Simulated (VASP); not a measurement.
# Pt3Br (I4/mmm) in VASP: notebook

Pt3Br is run at these levels: PBE; tasks: single point.

Program: VASP 6.6.1. These are calculated values, not measurements. Logs are shortened: lines on timing, memory, paths and dates and some standing lists are left out, and cuts for length are marked.

## (1) The cell of the first run

Symmetry: I4/mmm, No. 139, tetragonal system. The conventional cell has a = 4.075 Å, b = 4.075 Å, c = 9.103 Å, α = 90.00°, β = 90.00°, γ = 90.00°. Pt (site symmetry 4/mmm) has 4 Br at 2.88 Å and 8 Pt at 3.05 Å within 3.8 Å. Within 3.8 Å of Pt (site symmetry -4m2) lie 8 Pt at 2.88 to 3.05 Å and 4 Br at 3.05 Å. Within 3.8 Å of Br (site symmetry 4/mmm) lie 12 Pt at 2.88 to 3.05 Å.

## (2) Single point, PBE

Input file INCAR:

```
SYSTEM = Pt3Br
ALGO = Normal
EDIFF = 1E-6
ENCUT = 500
GGA = PE
GGA_COMPAT = .FALSE.
ISIF = 2
ISMEAR = 0
LASPH = .TRUE.
LCHARG = .FALSE.
LREAL = .FALSE.
LWAVE = .FALSE.
NBANDS = 26
NELM = 120
PREC = Accurate
SIGMA = 0.1
```

Input file KPOINTS:

```
k-points
0
G
  6 6 6
  0 0 0
```

Input file POSCAR:

```
Pt3Br
1.0
   -2.0376989427      2.0376989427      4.5517430927
    2.0376989427     -2.0376989427      4.5517430927
    2.0376989427      2.0376989427     -4.5517430927
Pt Br
3 1
Direct
    0.5000000000      0.5000000000      0.0000000000
    0.2500000000      0.7500000000      0.5000000000
    0.7500000000      0.2500000000      0.5000000000
    0.0000000000      0.0000000000      0.0000000000
```

Potentials or basis: VASP PAW PBE potentials, release 64 (Pt, Br).

On the command line:

```sh
> cat potpaw_PBE.64/Pt/POTCAR potpaw_PBE.64/Br/POTCAR > POTCAR
> mpirun -np 1 vasp_std > vasp.out
```

OUTCAR:

```text
SYSTEM = Pt3Br
   EDIFF = 1E-6
   ENCUT = 500
   GGA = PE
   ISIF = 2
   ISMEAR = 0
   LASPH = .TRUE.
   LREAL = .FALSE.
   NELM = 120
   PREC = Accurate

 ion  position               nearest neighbor table
   1  0.500  0.500  0.000-   4 2.88   4 2.88   4 2.88   4 2.88   2 3.05   2 3.05   3 3.05   3 3.05
                             3 3.05   2 3.05   3 3.05   2 3.05
   2  0.250  0.750  0.500-   3 2.88   3 2.88   3 2.88   3 2.88   4 3.05   4 3.05   1 3.05   1 3.05
                             4 3.05   1 3.05   4 3.05   1 3.05
   3  0.750  0.250  0.500-   2 2.88   2 2.88   2 2.88   2 2.88   1 3.05   1 3.05   4 3.05   4 3.05
                             4 3.05   1 3.05   4 3.05   1 3.05
   4  0.000  0.000  0.000-   1 2.88   1 2.88   1 2.88   1 2.88   3 3.05   3 3.05   2 3.05   2 3.05
                             3 3.05   2 3.05   3 3.05   2 3.05

  LATTYP: Found a body centered tetragonal cell.
 ALAT       =     4.0753978854
 C/A-ratio  =     2.2337662337

  Lattice vectors:

 A1 = (  -2.0376989427,   2.0376989427,   4.5517430927)
 A2 = (   2.0376989427,  -2.0376989427,   4.5517430927)
 A3 = (   2.0376989427,   2.0376989427,  -4.5517430927)

Analysis of symmetry for initial positions (statically):
=====================================================================
 Subroutine PRICEL returns:
 Original cell was already a primitive cell.

 Routine SETGRP: Setting up the symmetry group for a
 body centered tetragonal supercell.

 Subroutine GETGRP returns: Found 16 space group operations
 (whereof 16 operations were pure point group operations)
 out of a pool of 16 trial point group operations.

The static configuration has the point symmetry D_4h.

Analysis of symmetry for dynamics (positions and initial velocities):
=====================================================================
 Subroutine PRICEL returns:
 Original cell was already a primitive cell.

 Routine SETGRP: Setting up the symmetry group for a
 body centered tetragonal supercell.

 Subroutine GETGRP returns: Found 16 space group operations
 (whereof 16 operations were pure point group operations)
 out of a pool of 16 trial point group operations.

The dynamic configuration has the point symmetry D_4h.

 Subroutine INISYM returns: Found 16 space group operations
 (whereof 16 operations are pure point group operations),
 and found     1 'primitive' translations

----------------------------------------------------------------------------------------

                                     Primitive cell

  volume of cell :      75.5993

  direct lattice vectors                    reciprocal lattice vectors
    -2.037698943  2.037698943  4.551743093     0.000000000  0.245374814  0.109848027
     2.037698943 -2.037698943  4.551743093     0.245374814  0.000000000  0.109848027
     2.037698943  2.037698943 -4.551743093     0.245374814  0.245374814  0.000000000

  length of vectors
     5.387281239  5.387281239  5.387281239     0.268840824  0.268840824  0.347012390

  position of ions in fractional coordinates (direct lattice)
     0.500000000  0.500000000  0.000000000
     0.250000000  0.750000000  0.500000000
     0.750000000  0.250000000  0.500000000
     0.000000000  0.000000000  0.000000000

  ion indices of the primitive-cell ions
   primitive index   ion index
                 1           1
                 2           2
                 3           3
                 4           4

----------------------------------------------------------------------------------------

 KPOINTS: k-points

Automatic generation of k-mesh.
 Grid dimensions read from file:
 generate k-points for:    6    6    6

 Generating k-lattice:

  Cartesian coordinates                     Fractional coordinates (reciprocal lattice)
     0.000000000  0.040895802  0.018308005     0.166666667  0.000000000 -0.000000000
     0.040895802  0.000000000  0.018308005     0.000000000  0.166666667 -0.000000000
     0.040895802  0.040895802  0.000000000     0.000000000  0.000000000  0.166666667

  Length of vectors
     0.044806804  0.044806804  0.057835398

  Shift w.r.t. Gamma in fractional coordinates (k-lattice)
     0.000000000  0.000000000  0.000000000

 Subroutine IBZKPT returns following result:
 ===========================================

 Found     30 irreducible k-points:

 Following reciprocal coordinates:
            Coordinates               Weight
  0.000000  0.000000  0.000000      1.000000
  0.166667  0.000000  0.000000      8.000000
  0.333333 -0.000000  0.000000      8.000000
  0.500000  0.000000  0.000000      4.000000
  0.166667  0.166667  0.000000      8.000000
  0.333333  0.166667  0.000000     16.000000
[... 16 lines left out ...]
 -0.333333 -0.333333  0.166667      8.000000
 -0.166667 -0.333333  0.166667      8.000000
 [... further k-points ...]
   k-points           NKPTS =     30   k-points in BZ     NKDIM =     30   number of bands    NBANDS=     26
   number of dos      NEDOS =    301   number of ions     NIONS =      4
   total plane-waves  NPLWV =  64000
   dimension x,y,z NGX =    40 NGY =   40 NGZ =   40
   dimension x,y,z NGXF=    80 NGYF=   80 NGZF=   80
   ions per type =               3   1
   NGX,Y,Z   is equivalent  to a cutoff of  12.34, 12.34, 12.34 a.u.
   NGXF,Y,Z  is equivalent  to a cutoff of  24.69, 24.69, 24.69 a.u.
 SYSTEM =  Pt3Br
   PREC   = accura    normal or accurate (medium, high low for compatibility)
   ISTART =      0    job   : 0-new  1-cont  2-samecut
   ICHARG =      2    charge: 1-file 2-atom 10-const
   ISPIN  =      1    spin polarized calculation?
   LNONCOLLINEAR =      F non collinear calculations
   LSORBIT =      F    spin-orbit coupling
   LASPH  =      T    aspherical Exc in radial PAW
   ENCUT  =  500.0 eV  36.75 Ry    6.06 a.u.   9.82  9.82  9.82*2*pi/ulx,y,z
   NELM   =    120;   NELMIN=  2; NELMDL= -5     # of ELM steps
   EDIFF  = 0.1E-05   stopping-criterion for ELM
   LREAL  =      F    real-space projection
   EDIFFG = 0.1E-04   stopping-criterion for IOM
   NSW    =      0    number of steps for IOM
   IBRION =     -1    ionic relax: 0-MD 1-quasi-New 2-CG
   NFREE  =      0    steps in history (QN), initial steepest desc. (CG)
   ISIF   =      2    stress and relaxation
   ISYM   =      2    0-nonsym 1-usesym 2-fastsym
   POTIM  = 0.5000    time-step for ionic-motion
   TEBEG  =    0.0;   TEEND  =   0.0 temperature during run
   PSTRESS=    0.0 pullay stress
   NELECT =      37.0000    total number of electrons
   NUPDOWN=      -1.0000    fix difference up-down
   EMIN   =  10.00;   EMAX   =-10.00  energy-range for DOS
   EFERMI =   0.00;   METHOD = LEGACY
   ISMEAR =     0;   SIGMA  =   0.10  broadening in eV -4-tet -1-fermi 0-gaus
   EFERMI_NEDOS =   21; number of points for ismear=-14 and -15
   IALGO  =     38    algorithm
   IMIX   =      4    mixing-type and parameters
     AMIX     =   0.40;   BMIX     =  1.00
     AMIX_MAG =   1.60;   BMIX_MAG =  1.00
  volume/ion in A,a.u.               =      18.90       127.54
  Fermi-wavevector in a.u.,A,eV,Ry     =   1.290138  2.438007 22.646298  1.664456
  Thomas-Fermi vector in A             =   2.421988
   LORBIT       =      0    0 simple, 1 ext, 2 COOP (PROOUT), +10 PAW based schemes
   GGA     = PE    functional components
   LHFCALC =     F    Hartree Fock is set to
   AEXX    =    0.0000 exact exchange contribution
   IVDW    =     0    specifies the selected vdW correction
   LEPSILON=     F    determine dielectric tensor
   LRPA    =     F    only Hartree local field effects (RPA)
 non-spin polarized calculation
 Gauss-broadening in eV      SIGMA  =   0.10
  energy-cutoff  :      500.00
  volume of cell :       75.60
 maximum number of plane-waves:      1961
   NGX = 19   NGY = 19   NGZ = 19

 number of electron      37.0000001 magnetization

 Free energy of the ion-electron system (eV)
  ---------------------------------------------------
  ext. energy  EPLUGINS =         0.00000000
  ---------------------------------------------------
  free energy    TOTEN  =       -16.65080102 eV

  energy without entropy =      -16.60280035  energy(sigma->0) =      -16.62680069

 E-fermi :   7.2863     XC(G=0): -11.8403

 val. band max:        7.2685965740   @ k =  -0.3333   0.3333   0.1667
 cond. band min:       7.2949691409   @ k =  -0.3333   0.5000   0.3333
 fundamental gap:      0.0263725669
 Fermi energy:         7.2863496948

 k-point     1 :       0.0000    0.0000    0.0000
  band No.  band energies     occupation
      1      -9.3082      2.00000
      2       1.3985      2.00000
      3       1.8249      2.00000
      4       2.3012      2.00000
      5       2.3012      2.00000
      6       3.2235      2.00000
[... 18 lines left out ...]
     25      14.0489      0.00000
     26      14.4468      0.00000

 k-point     2 :       0.1667    0.0000    0.0000
  band No.  band energies     occupation
      1      -9.2406      2.00000
      2       0.9797      2.00000
      3       1.7724      2.00000
      4       2.1233      2.00000
      5       2.4653      2.00000
      6       3.4986      2.00000
[... 18 lines left out ...]
     25      14.0030      0.00000
     26      16.3341      0.00000

 k-point     3 :       0.3333   -0.0000    0.0000
  band No.  band energies     occupation
      1      -9.1009      2.00000
      2       0.3588      2.00000
      3       1.4980      2.00000
      4       1.8893      2.00000
      5       3.1383      2.00000
      6       3.9535      2.00000
[... 18 lines left out ...]
     25      14.9250      0.00000
     26      16.0079      0.00000

 k-point     4 :       0.5000    0.0000    0.0000
  band No.  band energies     occupation
      1      -9.0286      2.00000
      2       0.0783      2.00000
      3       1.4065      2.00000
      4       1.7998      2.00000
      5       3.5537      2.00000
      6       4.1249      2.00000
[... 18 lines left out ...]
     25      15.5848      0.00000
     26      16.9535      0.00000
[... 496 lines left out ...]
      1      -9.0749      2.00000
      2       0.4299      2.00000
      3       1.1004      2.00000
      4       2.0046      2.00000
      5       3.3817      2.00000
      6       3.7475      2.00000
[... 18 lines left out ...]
     25      15.7751      0.00000
     26      17.0676      0.00000

 k-point    23 :      -0.3333   -0.3333    0.1667
  band No.  band energies     occupation
      1      -9.1367      2.00000
      2       0.4951      2.00000
      3       1.5786      2.00000
      4       2.0630      2.00000
      5       3.2530      2.00000
      6       3.4777      2.00000
[... 18 lines left out ...]
     25      15.2893      0.00000
     26      15.8817      0.00000

 k-point    24 :      -0.1667   -0.3333    0.1667
  band No.  band energies     occupation
      1      -9.2012      2.00000
      2       0.5208      2.00000
      3       1.7676      2.00000
      4       2.2904      2.00000
      5       3.2054      2.00000
      6       3.4665      2.00000
[... 18 lines left out ...]
     25      14.9590      0.00000
     26      15.9863      0.00000

 [... further k-points ...]
[... 5 lines left out ...]
  --------------------------------------------------------------------------------------
  -------------------------------------------------------------------------------------
  Total       -4.8799690     -4.8799690     -5.4254857      0.0000000      0.0000000      0.0000000
  in kB     -103.4212717   -103.4212717   -114.9824173      0.0000000      0.0000000      0.0000000
  external PRESSURE =    -107.2749869 kB  Pullay stress =       0.0000000 kB

 VOLUME and BASIS-vectors are now :
 -----------------------------------------------------------------------------
  energy-cutoff  :      500.00
  volume of cell :       75.60
      direct lattice vectors                 reciprocal lattice vectors
    -2.037698943  2.037698943  4.551743093     0.000000000  0.245374814  0.109848027
     2.037698943 -2.037698943  4.551743093     0.245374814  0.000000000  0.109848027
     2.037698943  2.037698943 -4.551743093     0.245374814  0.245374814  0.000000000

 POSITION                                       TOTAL-FORCE (eV/Angst)
 -----------------------------------------------------------------------------------
      0.00000      0.00000      4.55174         0.000000     -0.000000      0.000000
      2.03770      0.00000      2.27587        -0.000000      0.000000      0.000000
      0.00000      2.03770      2.27587         0.000000      0.000000     -0.000000
      0.00000      0.00000      0.00000         0.000000     -0.000000      0.000000
 -----------------------------------------------------------------------------------
    total drift:                               -0.000000     -0.000000      0.000000

  FREE ENERGIE OF THE ION-ELECTRON SYSTEM (eV)
  ---------------------------------------------------
  free  energy   TOTEN  =       -16.6508010196 eV

  energy  without entropy=      -16.6028003526  energy(sigma->0) =      -16.62680069
```

Run time: 74 s. Hardware: 1 thread of Intel Xeon 8259CL, shared host; peak memory 0.26 GiB.

Results:

```yaml
Free_energy: -16.6508 eV
Pressure: -10.7 GPa
Band_gap_on_the_k_mesh: zero (an odd number of electrons rules out a gap without spin polarisation)
```

Stress tensor (GPa, compression positive):
```
-10.34   0.00   0.00
  0.00 -10.34   0.00
  0.00   0.00 -11.50
```

Caveat: the cell stands under tension; spin-orbit coupling is left out, which moves the levels of the heavy elements.

(Continued in part 2 of 2.)

The gap in the log of VASP goes by the Fermi energy; the results here count the filled bands.